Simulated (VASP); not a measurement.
# NbC: single point with revPBE+D3(BJ)

Crystal: NbC.

```
Nb C
1.0
     0.00000    2.21500    2.21500
     2.21500    0.00000    2.21500
     2.21500    2.21500    0.00000
Nb C
1 1
Cartesian
  0.0000 0.0000 0.0000
  2.2150 2.2150 2.2150
```

```
Program             : VASP 6.6.1
Task                : single point
Functional          : revPBE
Dispersion          : D3(BJ)
Potentials or basis : VASP PAW PBE potentials, release 64 (Nb_sv, C)
Cutoff              : 600 eV
k mesh              : 10 × 10 × 10
Occupations         : fermi-dirac, width 0.05 eV
Spin                : no spin polarisation
```

| Item | Value |
| --- | --- |
| Pressure | -0.8 GPa |
| Band gap on the k mesh | zero (an odd number of electrons rules out a gap without spin polarisation) |
| Dispersion energy per atom | -0.953 eV |

Levels at points of the mesh, in eV from the Fermi level:
| k point | band 7 | band 8 | band 9 | band 10 | band 11 | band 12 |
| --- | --- | --- | --- | --- | --- | --- |
| (0.00, 0.00, 0.00) | -1.29 | -1.29 | -0.17 | -0.17 | -0.17 | 0.43 |
| (0.50, 0.00, 0.00) | -5.20 | -5.20 | 2.30 | 2.30 | 3.78 | 5.91 |
| (0.50, 0.50, 0.00) | -3.79 | -1.25 | -1.25 | 2.13 | 3.44 | 3.44 |

Wall time 20 s on 1 thread of Intel(R) Xeon(R) Platinum 8375C CPU @ 2.90GHz (Ice Lake), on a shared host, peak memory 0.18 GiB.

Caveat: the PAW data sets were made with another functional, which shifts forces and pressure a little.
